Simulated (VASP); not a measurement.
A run of VASP 6.6.1 is set up as follows.

INCAR

```
ALGO = Normal
EDIFF = 1E-6
ENCUT = 600
GGA = PE
GGA_COMPAT = F
ISIF = 2
ISMEAR = 0
LASPH = T
LCHARG = F
LREAL = F
LWAVE = F
NBANDS = 17
NELM = 120
PREC = Accurate
SIGMA = 0.15
```

File KPOINTS:

```
k-points
0
Gamma
  5 3 5
```

File POSCAR:

```
BiN
1.0
    3.3126083494      0.0000000000      0.0000000000
    0.0000000000      3.3826227512      0.0000000000
    0.0000000000      0.0000000000      3.3814177710
Bi N
1 1
Direct
    0.0000000000      0.0000000000      0.1251232613
    0.0000000000      0.5000000000      0.6248767387
```

Potentials or basis: VASP PAW PBE potentials, release 64 (Bi_d, N).

Command:

```bash
$ cat potpaw_PBE.64/Bi_d/POTCAR potpaw_PBE.64/N/POTCAR > POTCAR
$ mpirun -np 1 vasp_std > vasp.out
```

(1) Estimate the band gap on the k mesh.

(2) Predict the pressure.

## Answers

(1) zero (bands 10 and 11 overlap by 0.96 eV).

(2) 0.3 GPa.

Caveat: the k points lie up to 0.62 Å⁻¹ apart, too coarse for converged energies and pressures of a metal; spin-orbit coupling is left out, which moves the levels of the heavy elements.

Run time: the PBE single point behind this (2 atoms in its input) took 18 s of wall time on one MPI rank of Intel Xeon Platinum 8375C (Ice Lake). The host was shared with other jobs, which can slow a run.
